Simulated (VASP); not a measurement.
Write the native input for VASP 6.6.1 that does the following.

| Property | Result |
| --- | --- |
| Task | single point |
| Functional | PBE |
| Potentials or basis | VASP PAW PBE potentials, release 64 (Ir, Bi_d) |
| Cutoff | 520 eV |
| k mesh | 11 × 11 × 11 |
| Occupations | fermi-dirac, width 0.03 eV |
| Spin | no spin polarisation |
| Dipole correction | no |
| Further INCAR settings | ALGO = Normal; EDIFF = 1e-07; NBANDS = 19 |

The structure of BiIr (zincblende type) lies in POSCAR:

```
BiIr
1.0
    0.0000000000      3.1272777397      3.1272777397
    3.1272777397      0.0000000000      3.1272777397
    3.1272777397      3.1272777397      0.0000000000
Ir Bi
1 1
Direct
    0.0000000000      0.0000000000      0.0000000000
    0.2500000000      0.2500000000      0.2500000000
```

The input as run:

INCAR

```
  PREC = Accurate
  ENCUT = 520
  EDIFF = 1E-7
  ISMEAR = -1
  SIGMA = 0.03
  LREAL = F
  LASPH = T
  NELM = 100
  ALGO = Normal
  ISIF = 2
  LWAVE = F
  LCHARG = T
  GGA = PE
  LELF = T
  LVHAR = T
  NBANDS = 19
```

KPOINTS

```
regular mesh
0
Gamma
  11 11 11
```

Potentials or basis: VASP PAW PBE potentials, release 64 (Ir, Bi_d).

Launch:

```sh
$ cat potpaw_PBE.64/Ir/POTCAR potpaw_PBE.64/Bi_d/POTCAR > POTCAR
$ mpirun -np 1 vasp_std > vasp.out
```

It gave:

The pressure is -4.2 GPa. The band gap on the k mesh is zero (bands 12 and 13 overlap by 2.51 eV).

Caveat: the cell stands under tension; spin-orbit coupling is left out, which moves the levels of the heavy elements.

Run time: 100 s on 1 thread of AMD EPYC 7R43 64-Core Processor (Zen 3), on a shared host, peak memory 0.21 GiB.
